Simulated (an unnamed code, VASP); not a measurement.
## NbAs in VASP and in the unnamed code

The input INCAR:

```
PREC     = Accurate       # precision mode
ENCUT    = 520            # plane-wave cutoff, eV
EDIFF    = 1E-6           # SCF threshold, eV
ISMEAR   = -1             # smearing method
SIGMA    = 0.05           # smearing width, eV
LREAL    = False          # projectors in reciprocal space
LASPH    = True           # aspherical terms in the spheres
NELM     = 150            # most SCF steps
ALGO     = Normal         # electronic algorithm
ISIF     = 2              # what is computed and relaxed
LWAVE    = False          # write WAVECAR
LCHARG   = False          # write CHGCAR
LMAXMIX  = 4              # l up to which the mixer works
LDAU     = True           # DFT+U
LDAUTYPE = 2            
LDAUL    = 2 -1           # shell
LDAUU    = 2 0            # U, eV
LDAUJ    = 0 0          
LDAUPRINT= 1            
GGA      = PS             # functional
NBANDS   = 26             # bands
```

The input KPOINTS:

```
regular mesh
0
Gamma
  11 11 11
```

Contents of POSCAR:

```
NbAs
1.0
   -1.7258500000      1.7258500000      5.8400000000
    1.7258500000     -1.7258500000      5.8400000000
    1.7258500000      1.7258500000     -5.8400000000
Nb As
2 2
Direct
    0.5000000000      0.0000000000      0.5000000000
    0.7500000000      0.7500000000      0.0000000000
    0.9160000000      0.4160000000      0.5000000000
    0.1660000000      0.1660000000      0.0000000000
```

File input.yaml:

```yaml
crystal:
  lattice:
    - [-1.72585, 1.72585, 5.84]
    - [1.72585, -1.72585, 5.84]
    - [1.72585, 1.72585, -5.84]
  atoms:
    - { symbol: Nb, position: [0.5, 0.0, 0.5] }
    - { symbol: Nb, position: [0.75, 0.75, 0.0] }
    - { symbol: As, position: [0.916, 0.416, 0.5] }
    - { symbol: As, position: [0.166, 0.166, 0.0] }
hamiltonian:
  xc: pbesol
  pseudopotentials: { kind: paw }
  hubbard: { sites: [{ species: Nb, l: d, u_eff: 2.0 }] }
kpoints:
  mp_grid: { grid: [11, 11, 11] }
scf:
  occupations: { method: fermi_dirac, width: 0.05 }
  n_extra_bands: 10
output:
  forces: true
  stress: true
  eigenvalues: true
  dos: { projected: true, de: 0.05, nscf_kmesh: { grid: [17, 17, 17] } }
```

Alike in both runs: functional PBEsol; k mesh 11 × 11 × 11; occupations fermi-dirac, width 0.05 eV; no spin polarisation; Hubbard terms Nb d U = 2.0 eV.

|  | VASP | unnamed code |
| --- | --- | --- |
| version | VASP 6.6.1 | unnamed code |
| potentials or method | VASP PAW PBE potentials, release 64 (Nb_sv, As) | unnamed-code PAW |
| plane-wave cutoff (eV) | 520 | 420 |
| valence electrons in the cell | 36 | 56 |
| task | single point | projected density of states |

|  | VASP | unnamed code | unnamed code less VASP |
| --- | --- | --- | --- |
| gap on the k mesh at the Fermi level (eV) | none | none | - |
| pressure (GPa) | 0.3 | -1.7 | -2.01 |
| traceless stress, the component that is largest in VASP (GPa) | 0.53 | 0.74 | +0.215 |
| rms of the force components (eV/Å) | 0.171 | 0.164 | -0.0064 |

VASP's potentials were made for PBE, not for PBEsol. The programs project onto different local orbitals, so the same U acts differently, and such runs can settle in different states. Atom by atom the forces differ by 0.006 eV/Å (rms over components). A gap of «none» marks a metal or a gap that the smearing closes. VASP's potentials hold 36 valence electrons a cell and the unnamed code's 56, so a difference there can come from the potentials and not from the codes.

Cost of the runs:

|  | VASP | unnamed code |
| --- | --- | --- |
| wall time | not given | 59 s |
| run on | 1 core | 2 threads |
| processor | virtual AMD Turin | Intel Xeon Platinum 8259CL (Skylake/Cascade Lake) |
| launch command | `mpirun -np 1 vasp_std > vasp.out` | `dft run input.yaml --threads 2 --pin off --max-ram 5632MiB --backend cpu --events-out ev --progress --plain --runs-dir out` |

Each time is that of a single run on a shared host, so it is rough. A time includes anything else that the run computed. The unnamed code was a development build. These times show the scale of the cost.
